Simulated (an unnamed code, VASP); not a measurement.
## Two plane-wave programs on W2Cl

```
W Cl
1.0
     0.00000    3.83256    3.83256
     3.83256    0.00000    3.83256
     3.83256    3.83256    0.00000
W Cl
4 2
Direct
  0.12500 0.12500 0.12500
  0.62500 0.12500 0.12500
  0.12500 0.12500 0.62500
  0.12500 0.62500 0.12500
  0.50000 0.50000 0.50000
  0.75000 0.75000 0.75000
```

Alike in both runs: functional PBE; k mesh 8 × 8 × 8; occupations gaussian, width 0.1 eV; no spin polarisation.

The unnamed code relaxed the structure, and its values are those at the end. VASP's run is a single point on that final structure, the one shown.

```csv
,VASP,unnamed code
version,VASP 6.6.1,unnamed code
potentials or method,"VASP PAW PBE potentials, release 64 (W_sv, Cl)","scalar-relativistic, plane waves, PAW"
plane-wave cutoff (eV),520,420
valence electrons in the cell,70,70
```

The unnamed code gave:

- gap on the k mesh at the Fermi level (eV): none
- pressure (GPa): 0.0

Task: What did VASP give for the same quantities?

Result: gap on the k mesh at the Fermi level (eV): none; pressure (GPa): 0.3.

A gap of «none» marks a metal or a gap that the smearing closes.

Spin-orbit coupling is off throughout.

Time and hardware:

|  | unnamed code | VASP |
| --- | --- | --- |
| wall time | 11 s | not given |
| run on | 1 thread | 1 core |
| processor | AMD EPYC 9R45 (Zen 5) | Intel Xeon 6975P-C (Granite Rapids) |
| launch command | `dft run input.yaml --threads 1 --pin off --max-ram 2560MiB --backend cpu --events-out ev --progress --plain --runs-dir out` | `mpirun -np 1 vasp_std > vasp.out` |

Each run was timed once on a host shared with other jobs, which can slow it. The unnamed code's time covers its whole relaxation, of 4 steps. The unnamed code was a development build.
